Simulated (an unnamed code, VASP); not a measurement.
# Two plane-wave programs on ZrPb

```
Zr Pb
1.0
     0.00000    3.02000    3.02000
     3.02000    0.00000    3.02000
     3.02000    3.02000    0.00000
Zr Pb
1 1
Direct
  0.00000 0.00000 0.00000
  0.50000 0.50000 0.50000
```

Alike in both runs: task single point; functional LDA; k mesh 6 × 6 × 6; occupations gaussian, width 0.05 eV; no spin polarisation.

|  | VASP | unnamed code |
| --- | --- | --- |
| version | VASP 6.6.1 | unnamed code |
| potentials or method | VASP PAW LDA potentials, release 64 (Zr_sv, Pb_d) | scalar-relativistic, plane waves, PAW |
| plane-wave cutoff (eV) | 520 | 420 |
| valence electrons in the cell | 26 | 26 |

VASP gave:

* gap on the k mesh at the Fermi level (eV): none
* pressure (GPa): -8.3

Q: What did the unnamed code give for the same quantities?

A: gap on the k mesh at the Fermi level (eV): none; pressure (GPa): -8.4.

LDA's correlation is that of Perdew and Zunger in VASP and of Perdew and Wang (1992) in the unnamed code. A gap of «none» marks a metal or a gap that the smearing closes.

Spin-orbit coupling is off throughout.

Time and hardware:

- unnamed code: 1.8 s of wall time on 1 thread (processor not recorded), started by `dft run input.yaml --threads 1 --pin off --max-ram 1228MiB --backend cpu --events-out ev --progress --plain --runs-dir out`.

Each time is that of a single run on a shared host, so it is rough. A run may also have computed things that aren't shown. The unnamed code was a development build. These times show the scale of the cost.
